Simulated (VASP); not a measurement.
Runs of VASP 6.6.1 on AlP. The structure is that of space group F-43m (No. 216), or close to it. The cells are those of the table. 

| task | level | cell | k mesh | smearing | gap on the mesh (eV) | pressure (GPa) |
| --- | --- | --- | --- | --- | --- | --- |
| single point | PBEsol | a = 3.868 Å, angles 60.0°, 2 atoms | 8 × 8 × 8 | gaussian 0.01 eV | (a) | 0.0 |
| relaxation of cell and atoms | PBEsol | relaxed to 20 GPa from a = 3.868 Å, angles 60.0°, 2 atoms | 8 × 8 × 8 | gaussian 0.01 eV | 1.08 | 20.0 |
| relaxation of cell and atoms | PBEsol | relaxed to 20 GPa from a = 3.661 Å, angles 60.0°, 2 atoms | 10 × 10 × 10 | gaussian 0.01 eV | 1.08 | 20.0 |
| single point | PBEsol | a = 3.661 Å, angles 60.0°, 2 atoms | 8 × 8 × 8 | gaussian 0.01 eV | 1.08 | 20.1 |
| single point | PBE | a = 3.868 Å, angles 60.0°, 2 atoms | 8 × 8 × 8 | gaussian 0.02 eV | 1.59 | 1.7 |
| single point | PBEsol | a = 3.661 Å, angles 60.0°, 2 atoms | 10 × 10 × 10 | gaussian 0.01 eV | 1.08 | 20.1 |

Alike in all rows: potentials or basis VASP PAW PBE potentials, release 64 (Al, P); no spin polarisation; cutoff (eV) 500.

Task: Estimate the missing entries.

Result: (a) 1.45.

Caveats: the PAW data sets were made with another functional, which shifts forces and pressure a little (at least some runs); the cell is relaxed towards a set pressure, so the run minimises the enthalpy, not the energy (at least some runs); the cell stands under pressure (at least some runs).

A k mesh can miss the band edges.

Wall times with 2 atoms in the input: PBEsol single point (3 runs), 7.7 to 14 s each; PBE single point, 11 s; PBEsol cell relaxation (2 runs), 18 to 30 s each. They ran on one MPI rank of Intel Xeon Platinum 8488C (Sapphire Rapids). Launch command: `mpirun -np 1 vasp_std > vasp.out`. This isn't a like-for-like benchmark. The hosts were shared, so the times are rough.
